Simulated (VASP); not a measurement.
A run of VASP 6.6.1 is set up as follows.

INCAR

```
SYSTEM = C
PREC = Accurate
ENCUT = 600
EDIFF = 1E-7
ISMEAR = 0
SIGMA = 0.02
LREAL = .FALSE.
LASPH = .TRUE.
NELM = 120
ALGO = Normal
ISIF = 3
LWAVE = .FALSE.
LCHARG = .FALSE.
GGA = PE
IBRION = 2
NSW = 70
EDIFFG = -0.004
PSTRESS = 40.0
GGA_COMPAT = .FALSE.
NELMIN = 4
```

File KPOINTS:

```
regular mesh
0
G
  24 24 24
  0 0 0
```

The input POSCAR:

```
C
1.0
    0.0000000000      1.7803937478      1.7803937478
    1.7803937478      0.0000000000      1.7803937478
    1.7803937478      1.7803937478      0.0000000000
C
2
Direct
    0.0000000000      0.0000000000      0.0000000000
    0.2500000000      0.2500000000      0.2500000000
```

Potentials or basis: VASP PAW PBE potentials, release 64 (C).

The run is started by

```console
$ cat potpaw_PBE.64/C/POTCAR > POTCAR
$ mpirun -np 1 vasp_std > vasp.out
```

What does it give for the band gap on the k mesh?

4.14 eV (least direct gap 5.60 eV).

Final structure:
```xyz
2
Lattice="0.0000 1.7804 1.7804 1.7804 0.0000 1.7804 1.7804 1.7804 0.0000" Properties=species:S:1:pos:R:3 pbc="T T T"
C     0.0000    0.0000    0.0000
C     0.8902    0.8902    0.8902
```

Caveat: the relaxation stopped at its first step, so nothing moved; the cell is relaxed towards a set pressure, so the run minimises the enthalpy, not the energy. A k mesh can miss the band edges.

The PBE cell relaxation behind this (2 atoms in its input) needed 35 s (wall time) on one MPI rank of Intel Xeon 8481C. The host was shared with other jobs.
